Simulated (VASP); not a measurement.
Write the native input for VASP 6.6.1 that does the following.

| Item | Value |
| --- | --- |
| Task | single point |
| Functional | PBEsol |
| Dispersion | D4 |
| Potentials or basis | VASP PAW PBE potentials, release 64 (Te, Mo_sv, S, Hf_pv) |
| Cutoff | 400 eV |
| k mesh | 12 × 12 × 1 |
| Occupations | gaussian, width 0.04 eV |
| Spin | no spin polarisation |
| Dipole correction | yes |
| Further INCAR settings | ALGO = Normal; EDIFF = 1e-06; NBANDS = 33; NELMDL = -8 |

The structure of HfTe2MoS2 (an interface model) lies in POSCAR:

```
HfTe2MoS2
1.0
    3.5231397407      0.0000000000      0.0000000000
   -1.7615698703      3.0511285165      0.0000000000
    0.0000000000      0.0000000000     24.7000000000
Te Mo S Hf
2 1 2 1
Direct
    0.6666666667      0.3333333333      0.3091510578
    0.6666666667      0.3333333333      0.4538360140
    0.3333333333      0.6666666667      0.3814572202
    0.3333333333      0.6666666667      0.5734691731
    0.6666666667      0.3333333333      0.6933568011
    0.0000000000      0.0000000000      0.6336690049
```

These files were run (other wordings do the same):

INCAR

```
SYSTEM = HfTe2MoS2
PREC = Accurate
ENCUT = 400
EDIFF = 1E-6
ISMEAR = 0
SIGMA = 0.04
LREAL = .False.
LASPH = .True.
NELM = 120
ALGO = Normal
ISIF = 2
LWAVE = .False.
LCHARG = .False.
LDIPOL = .True.
IDIPOL = 3
DIPOL = 0.5 0.5 0.507
GGA = PS
IVDW = 13
NBANDS = 33
GGA_COMPAT = .False.
NELMDL = -8
```

KPOINTS

```
Automatic mesh
0
Gamma
  12 12 1
  0 0 0
```

Potentials or basis: VASP PAW PBE potentials, release 64 (Te, Mo_sv, S, Hf_pv).

Command:

```bash
$ cat potpaw_PBE.64/Te/POTCAR potpaw_PBE.64/Mo_sv/POTCAR potpaw_PBE.64/S/POTCAR potpaw_PBE.64/Hf_pv/POTCAR > POTCAR
$ mpirun -np 1 vasp_std > vasp.out
```

It gave:

```
Largest force              : 0.055 eV/Å
Band gap on the k mesh     : 0.01 eV (least direct gap 0.28 eV)
Dispersion energy per atom : -0.203 eV
```

Caveat: the smearing spreads over this small gap; the PAW data sets were made with another functional, which shifts forces and pressure a little; spin-orbit coupling is left out, which moves the levels of the heavy elements.

Wall time 5.3 min on 1 thread of Intel Xeon 8481C, on a shared host, peak memory 0.37 GiB.
